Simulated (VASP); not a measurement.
# NaWO3 (Pm-3m) in VASP: notebook

The runs below take NaWO3 through single point, with LDA+U.

Program: VASP 6.6.1. These are calculated values, not measurements. Logs are shortened: lines on timing, memory, paths and dates and some standing lists are left out, and cuts for length are marked.

## 1. The cell of the first run

It takes space group Pm-3m (No. 221, cubic). Conventional cell: a = 3.850 Å, b = 3.850 Å, c = 3.850 Å, α = 90.00°, β = 90.00°, γ = 90.00°. Within 3.6 Å of Na (site symmetry m-3m) lie 12 O at 2.72 Å and 8 W at 3.33 Å. W (site symmetry m-3m) has 6 O at 1.92 Å within 2.6 Å. Within 2.6 Å of O (site symmetry 4/mmm) lie 2 W at 1.92 Å.

## 2. Single point, LDA+U, collinear spin

INCAR

```
PREC = Accurate
ENCUT = 600
EDIFF = 1E-6
ISMEAR = 0
SIGMA = 0.05
LREAL = F
LASPH = T
NELM = 200
ALGO = Normal
ISIF = 2
LWAVE = F
LCHARG = T
ISPIN = 2
MAGMOM = 0 0.33 0.03 0.03 0.03
LORBIT = 11
NUPDOWN = 0.75
LMAXMIX = 4
LDAU = T
LDAUTYPE = 2
LDAUL = -1 2 -1
LDAUU = 0 1 0
LDAUJ = 0 0 0
LDAUPRINT = 1
GGA = CA
LELF = T
LVHAR = T
NBANDS = 32
GGA_COMPAT = F
```

KPOINTS

```
regular mesh
0
Gamma
  5 5 5
```

POSCAR

```
NaWO3
1.0
    3.8499971900      0.0000000000      0.0000000000
    0.0000000000      3.8499971900      0.0000000000
    0.0000000000      0.0000000000      3.8499971900
Na W O
1 1 3
Direct
    0.0000000000      0.0000000000      0.0000000000
    0.5000000000      0.5000000000      0.5000000000
    0.0000000000      0.5000000000      0.5000000000
    0.5000000000      0.5000000000      0.0000000000
    0.5000000000      0.0000000000      0.5000000000
```

Potentials or basis: VASP PAW LDA potentials, release 64 (Na_pv, W_sv, O).

Command:

```sh
$ cat potpaw_LDA.64/Na_pv/POTCAR potpaw_LDA.64/W_sv/POTCAR potpaw_LDA.64/O/POTCAR > POTCAR
$ mpirun -np 1 vasp_std > vasp.out
```

OUTCAR:

```text
PREC = Accurate
   ENCUT = 600
   EDIFF = 1E-6
   ISMEAR = 0
   LREAL = F
   LASPH = T
   NELM = 200
   ISIF = 2
   ISPIN = 2
   LORBIT = 11
   NUPDOWN = 0.75
   GGA = CA

 ion  position               nearest neighbor table
   1  0.000  0.000  0.000-
   2  0.500  0.500  0.500-   3 1.92   4 1.92   5 1.92   4 1.92   5 1.92   3 1.92
   3  0.000  0.500  0.500-   2 1.92   2 1.92
   4  0.500  0.500  0.000-   2 1.92   2 1.92
   5  0.500  0.000  0.500-   2 1.92   2 1.92

  LATTYP: Found a simple cubic cell.
 ALAT       =     3.8499971900

  Lattice vectors:

 A1 = (   3.8499971900,   0.0000000000,   0.0000000000)
 A2 = (   0.0000000000,   3.8499971900,   0.0000000000)
 A3 = (   0.0000000000,   0.0000000000,   3.8499971900)

Analysis of symmetry for initial positions (statically):
=====================================================================
 Subroutine PRICEL returns:
 Original cell was already a primitive cell.

 Routine SETGRP: Setting up the symmetry group for a
 simple cubic supercell.

 Subroutine GETGRP returns: Found 48 space group operations
 (whereof 48 operations were pure point group operations)
 out of a pool of 48 trial point group operations.

The static configuration has the point symmetry O_h .

Analysis of symmetry for dynamics (positions and initial velocities):
=====================================================================
 Subroutine PRICEL returns:
 Original cell was already a primitive cell.

 Routine SETGRP: Setting up the symmetry group for a
 simple cubic supercell.

 Subroutine GETGRP returns: Found 48 space group operations
 (whereof 48 operations were pure point group operations)
 out of a pool of 48 trial point group operations.

The dynamic configuration has the point symmetry O_h .

Analysis of structural, dynamic, and magnetic symmetry:
=====================================================================
 Subroutine PRICEL returns:
 Original cell was already a primitive cell.

 Routine SETGRP: Setting up the symmetry group for a
 simple cubic supercell.

 Subroutine GETGRP returns: Found 48 space group operations
 (whereof 48 operations were pure point group operations)
 out of a pool of 48 trial point group operations.

The overall configuration has the point symmetry O_h .

 Subroutine INISYM returns: Found 48 space group operations
 (whereof 48 operations are pure point group operations),
 and found     1 'primitive' translations

----------------------------------------------------------------------------------------

                                     Primitive cell

  volume of cell :      57.0665

  direct lattice vectors                    reciprocal lattice vectors
     3.849997190  0.000000000  0.000000000     0.259740449  0.000000000  0.000000000
     0.000000000  3.849997190  0.000000000     0.000000000  0.259740449  0.000000000
     0.000000000  0.000000000  3.849997190     0.000000000  0.000000000  0.259740449

  length of vectors
     3.849997190  3.849997190  3.849997190     0.259740449  0.259740449  0.259740449

  position of ions in fractional coordinates (direct lattice)
     0.000000000  0.000000000  0.000000000
     0.500000000  0.500000000  0.500000000
     0.000000000  0.500000000  0.500000000
     0.500000000  0.500000000  0.000000000
     0.500000000  0.000000000  0.500000000

  ion indices of the primitive-cell ions
   primitive index   ion index
                 1           1
                 2           2
                 3           3
                 4           4
                 5           5

[... 76 lines left out ...]
     AMIX_MAG =   1.60;   BMIX_MAG =  1.00
  volume/ion in A,a.u.               =      11.41        77.02
  Fermi-wavevector in a.u.,A,eV,Ry     =   1.442013  2.725010 28.291989  2.079403
  Thomas-Fermi vector in A             =   2.560581
   LORBIT       =     11    0 simple, 1 ext, 2 COOP (PROOUT), +10 PAW based schemes
 LDA+U is selected, type is set to LDAUTYPE =  2
   angular momentum for each species LDAUL =    -1    2   -1
   U (eV)           for each species LDAUU =   0.0  1.0  0.0
   J (eV)           for each species LDAUJ =   0.0  0.0  0.0
   GGA     = CA    functional components
   LHFCALC =     F    Hartree Fock is set to
   AEXX    =    0.0000 exact exchange contribution
   IVDW    =     0    specifies the selected vdW correction
   LEPSILON=     F    determine dielectric tensor
   LRPA    =     F    only Hartree local field effects (RPA)
 spin polarized calculation
 Gauss-broadening in eV      SIGMA  =   0.05
  energy-cutoff  :      600.00
  volume of cell :       57.07
 maximum number of plane-waves:      1935
 NGX is ok and might be reduce to    32

atom =   2  type =  2  l = 2

 onsite density matrix

spin component  1

  0.4034 -0.0000 -0.0000  0.0000  0.0000
 -0.0000  0.4034 -0.0000  0.0000 -0.0000
 -0.0000 -0.0000  0.3454 -0.0000 -0.0000
  0.0000  0.0000 -0.0000  0.4034  0.0000
  0.0000 -0.0000 -0.0000  0.0000  0.3454

spin component  2

  0.2229  0.0000 -0.0000 -0.0000  0.0000
  0.0000  0.2229 -0.0000 -0.0000 -0.0000
 -0.0000 -0.0000  0.3405  0.0000 -0.0000
 -0.0000 -0.0000  0.0000  0.2229  0.0000
  0.0000 -0.0000 -0.0000  0.0000  0.3405

 occupancies and eigenvectors

  o =  0.2229  v =  0.0000  0.0000  0.0000  0.0000  0.0000  1.0000  0.0000  0.0000  0.0000  0.0000      0.0000  0.0000  0.0000  0.0000  0.0000  0.0000  0.0000  0.0000  0.0000  0.0000
  o =  0.2229  v =  0.0000  0.0000  0.0000  0.0000  0.0000  0.0000  0.3658 -0.0000  0.9307  0.0000      0.0000  0.0000  0.0000  0.0000  0.0000  0.0000  0.0000  0.0000  0.0000  0.0000
  o =  0.2229  v =  0.0000  0.0000  0.0000  0.0000  0.0000  0.0000  0.9307  0.0000 -0.3658  0.0000      0.0000  0.0000  0.0000  0.0000  0.0000  0.0000  0.0000  0.0000  0.0000  0.0000
  o =  0.3405  v =  0.0000  0.0000  0.0000  0.0000  0.0000  0.0000 -0.0000  1.0000  0.0000  0.0088      0.0000  0.0000  0.0000  0.0000  0.0000  0.0000  0.0000  0.0000  0.0000  0.0000
  o =  0.3405  v =  0.0000  0.0000  0.0000  0.0000  0.0000  0.0000 -0.0000 -0.0088 -0.0000  1.0000      0.0000  0.0000  0.0000  0.0000  0.0000  0.0000  0.0000  0.0000  0.0000  0.0000
  o =  0.3454  v =  0.0000 -0.0000  0.0146 -0.0000  0.9999  0.0000  0.0000  0.0000  0.0000  0.0000      0.0000  0.0000  0.0000  0.0000  0.0000  0.0000  0.0000  0.0000  0.0000  0.0000
  o =  0.3454  v =  0.0000 -0.0000 -0.9999  0.0000  0.0146  0.0000  0.0000  0.0000  0.0000  0.0000      0.0000  0.0000  0.0000  0.0000  0.0000  0.0000  0.0000  0.0000  0.0000  0.0000
  o =  0.4034  v =  1.0000  0.0000  0.0000  0.0000  0.0000  0.0000  0.0000  0.0000  0.0000  0.0000      0.0000  0.0000  0.0000  0.0000  0.0000  0.0000  0.0000  0.0000  0.0000  0.0000
  o =  0.4034  v =  0.0000  0.9874 -0.0000 -0.1584  0.0000  0.0000  0.0000  0.0000  0.0000  0.0000      0.0000  0.0000  0.0000  0.0000  0.0000  0.0000  0.0000  0.0000  0.0000  0.0000
  o =  0.4034  v =  0.0000  0.1584  0.0000  0.9874  0.0000  0.0000  0.0000  0.0000  0.0000  0.0000      0.0000  0.0000  0.0000  0.0000  0.0000  0.0000  0.0000  0.0000  0.0000  0.0000

 number of electron      39.0000000 magnetization       0.7499936

 Free energy of the ion-electron system (eV)
  ---------------------------------------------------
  ext. energy  EPLUGINS =         0.00000000
  ---------------------------------------------------
  free energy    TOTEN  =       -42.38672374 eV

  energy without entropy =      -42.38320220  energy(sigma->0) =      -42.38496297

 E-fermi :   5.9438     XC(G=0): -11.4733

 val. band max:        6.3141154867   @ k =   0.4000   0.2000   0.2000
 cond. band min:       6.0013639597   @ k =   0.2000   0.2000   0.0000
 fundamental gap:     -0.3127515270
 Fermi energy:         6.3238462935

 spin component 1

 k-point     1 :       0.0000    0.0000    0.0000
  band No.  band energies     occupation
      1     -69.9051      1.00000
      2     -34.4955      1.00000
      3     -34.4955      1.00000
      4     -34.4955      1.00000
      5     -18.4385      1.00000
      6     -18.4385      1.00000
[... 329 lines left out ...]
     30      16.5533      0.00000
     31      17.3017      0.00000
 Fermi energy:         5.9438078674

 spin component 2

 k-point     1 :       0.0000    0.0000    0.0000
  band No.  band energies     occupation
      1     -69.6501      1.00000
      2     -34.1792      1.00000
      3     -34.1792      1.00000
      4     -34.1792      1.00000
      5     -18.4376      1.00000
      6     -18.4376      1.00000
[... 329 lines left out ...]
     30      16.6543      0.00000
     31      17.4156      0.00000
 [bands above 31 left out]

------------------------ aborting loop because EDIFF is reached ----------------------------------------

  FORCE on cell =-STRESS in cart. coord.  units (eV):
  Direction    XX          YY          ZZ          XY          YZ          ZX
  --------------------------------------------------------------------------------------
  -------------------------------------------------------------------------------------
  Total        1.1407486      1.1407486      1.1407486     -0.0000000      0.0000000      0.0000000
  in kB       32.0272234     32.0272234     32.0272234     -0.0000000      0.0000000      0.0000000
  external PRESSURE =      32.0272234 kB  Pullay stress =       0.0000000 kB

 VOLUME and BASIS-vectors are now :
 -----------------------------------------------------------------------------
  energy-cutoff  :      600.00
  volume of cell :       57.07
      direct lattice vectors                 reciprocal lattice vectors
     3.849997190  0.000000000  0.000000000     0.259740449  0.000000000  0.000000000
     0.000000000  3.849997190  0.000000000     0.000000000  0.259740449  0.000000000
     0.000000000  0.000000000  3.849997190     0.000000000  0.000000000  0.259740449

 POSITION                                       TOTAL-FORCE (eV/Angst)
 -----------------------------------------------------------------------------------
      0.00000      0.00000      0.00000         0.000000      0.000000      0.000000
      1.92500      1.92500      1.92500         0.000000      0.000000      0.000000
      0.00000      1.92500      1.92500         0.000000      0.000000      0.000000
      1.92500      1.92500      0.00000         0.000000      0.000000      0.000000
      1.92500      0.00000      1.92500         0.000000      0.000000      0.000000
 -----------------------------------------------------------------------------------
    total drift:                                0.000000     -0.000000     -0.000000

  FREE ENERGIE OF THE ION-ELECTRON SYSTEM (eV)
  ---------------------------------------------------
  free  energy   TOTEN  =       -42.3867237446 eV

  energy  without entropy=      -42.3832021967  energy(sigma->0) =      -42.38496297

 total charge

# of ion       s       p       d       tot
------------------------------------------
    1        0.035   5.973   0.000   6.008
    2        2.371   6.528   3.189  12.088
    3        1.549   3.520   0.000   5.070
    4        1.549   3.520   0.000   5.070
    5        1.549   3.520   0.000   5.070
--------------------------------------------------
tot          7.054  23.062   3.189  33.305

 magnetization (x)

# of ion       s       p       d       tot
------------------------------------------
    1        0.001   0.000   0.000   0.001
    2        0.004   0.004   0.547   0.555
    3       -0.000   0.023   0.000   0.023
    4       -0.000   0.023   0.000   0.023
    5       -0.000   0.023   0.000   0.023
--------------------------------------------------
tot          0.004   0.073   0.547   0.624
```

It took 57 s on 1 thread of Intel Xeon (Emerald Rapids), shared host; peak memory 0.18 GiB.

What came out:

| Item | Value |
| --- | --- |
| Free energy | -42.3867 eV |
| Pressure | 3.2 GPa |
| Net moment | 0.75 μB per cell |
| Site moments | Na +0.00; W +0.56; O +0.02 μB |
| Valence electrons inside the program's atomic spheres | Na 6.01; W 12.09; O 5.07 |

Eigenvalues of the final occupation matrices:
```tsv
site	spin	trace	eigenvalues
site 2 d	1	1.90	0.35 0.35 0.40 0.40 0.40
site 2 d	2	1.35	0.22 0.22 0.22 0.34 0.34
```

Caveat: the cell stands under pressure; spin-orbit coupling is left out, which moves the levels of the heavy elements; the total moment is fixed, so each spin has its own Fermi level and the state may be an excited one.

## 3. Single point, LDA+U, collinear spin

INCAR

```
SYSTEM = NaWO3
ALGO = Normal
EDIFF = 1E-6
ENCUT = 600
GGA = CA
GGA_COMPAT = .FALSE.
ISIF = 2
ISMEAR = 0
ISPIN = 2
LASPH = .TRUE.
LCHARG = .FALSE.
LDAU = .TRUE.
LDAUJ = 0 0 0
LDAUL = -1 2 -1
LDAUPRINT = 1
LDAUTYPE = 2
LDAUU = 0 1 0
LMAXMIX = 4
LORBIT = 11
LREAL = .FALSE.
LWAVE = .FALSE.
MAGMOM = 0 1 0 0 0
NBANDS = 32
NELM = 200
PREC = Accurate
SIGMA = 0.05
```

KPOINTS

```
k-points
0
G
  5 5 5
  0 0 0
```

POSCAR is that of step 2.

Potentials or basis: VASP PAW LDA potentials, release 64 (Na_pv, W_sv, O).

Command:

```sh
$ cat potpaw_LDA.64/Na_pv/POTCAR potpaw_LDA.64/W_sv/POTCAR potpaw_LDA.64/O/POTCAR > POTCAR
$ mpirun -np 1 vasp_std > vasp.out
```

Run time: 34 s. Hardware: 1 thread of Intel Xeon (Emerald Rapids), shared host; peak memory 0.18 GiB.

It converged, with:

| Property | Result |
| --- | --- |
| Free energy | -42.4816 eV |
| Pressure | 2.5 GPa |
| Net moment | 0.19 μB per cell |
| Site moments | Na -0.00; W +0.14; O +0.01 μB |
| Valence electrons inside the program's atomic spheres | Na 6.01; W 12.09; O 5.07 |

Levels at points of the mesh, in eV from the Fermi level:
Spin up:
| k point | band 16 | band 17 | band 18 | band 19 | band 20 | band 21 | band 22 | band 23 |
| --- | --- | --- | --- | --- | --- | --- | --- | --- |
| (0.00, 0.00, 0.00) | -4.04 | -3.71 | -3.71 | -3.71 | -1.48 | -1.48 | -1.48 | 2.18 |
Spin down:
| k point | band 15 | band 16 | band 17 | band 18 | band 19 | band 20 | band 21 | band 22 | band 23 | band 24 |
| --- | --- | --- | --- | --- | --- | --- | --- | --- | --- | --- |
| (0.00, 0.00, 0.00) | -4.02 | -4.02 | -3.70 | -3.70 | -3.70 | -1.34 | -1.34 | -1.34 | 2.19 | 3.65 |

Eigenvalues of the final occupation matrices:
```
    site  spin  trace               eigenvalues
site 2 d     1   1.70  0.34 0.34 0.34 0.34 0.34
site 2 d     2   1.56  0.29 0.29 0.29 0.34 0.34
```

Caveat: spin-orbit coupling is left out, which moves the levels of the heavy elements.
